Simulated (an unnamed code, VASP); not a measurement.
**Two plane-wave programs on Bi4Te3**

```
CELL_PARAMETERS angstrom
8.99164 0.00000 0.00000
-4.49582 7.78699 0.00000
0.00000 0.00000 3.28781
ATOMIC_POSITIONS crystal
Bi 0.20707 0.79293 0.50000
Bi 0.20707 0.41414 0.50000
Bi 0.58586 0.79293 0.50000
Bi 0.00000 0.00000 0.00000
Te 0.78713 0.21287 0.50000
Te 0.78713 0.57427 0.50000
Te 0.42573 0.21287 0.50000
```

Alike in both runs: functional PBE; k mesh 6 × 6 × 12; occupations gaussian, width 0.1 eV; no spin polarisation.

The unnamed code relaxed the structure, and its values are those at the end. VASP's run is a single point on that final structure, the one shown.

|  | VASP | unnamed code |
| --- | --- | --- |
| version | VASP 6.6.1 | unnamed code |
| potentials or method | VASP PAW PBE potentials, release 64 (Bi_d, Te) | scalar-relativistic, plane waves, PAW |
| plane-wave cutoff (eV) | 520 | 420 |
| valence electrons in the cell | 78 | 108 |

|  | VASP | unnamed code | unnamed code less VASP |
| --- | --- | --- | --- |
| gap on the k mesh at the Fermi level (eV) | none | none | - |
| pressure (GPa) | 0.0 | 0.0 | +0.06 |

A gap of «none» marks a metal or a gap that the smearing closes. With one functional, cell and mesh, what is left measures potentials, basis and numerics. VASP's potentials hold 78 valence electrons a cell and the unnamed code's 108, so a difference there can come from the potentials and not from the codes.

Neither program's run includes spin-orbit coupling.

Time and hardware:

|  | unnamed code | VASP |
| --- | --- | --- |
| wall time | 9.2 min | not given |
| run on | 1 thread | 1 core |
| processor | Intel Xeon at 2.5 GHz (Skylake/Cascade Lake) | Intel Xeon 8259CL |
| launch command | `dft run input.yaml --threads 1 --pin off --max-ram 2560MiB --backend cpu --events-out ev --progress --plain --runs-dir out` | `mpirun -np 1 vasp_std > vasp.out` |

Each time is that of a single run on a shared host, so it is rough. The unnamed code's time covers its whole relaxation, of 5 steps. The unnamed code was a development build. These times show the scale of the cost.
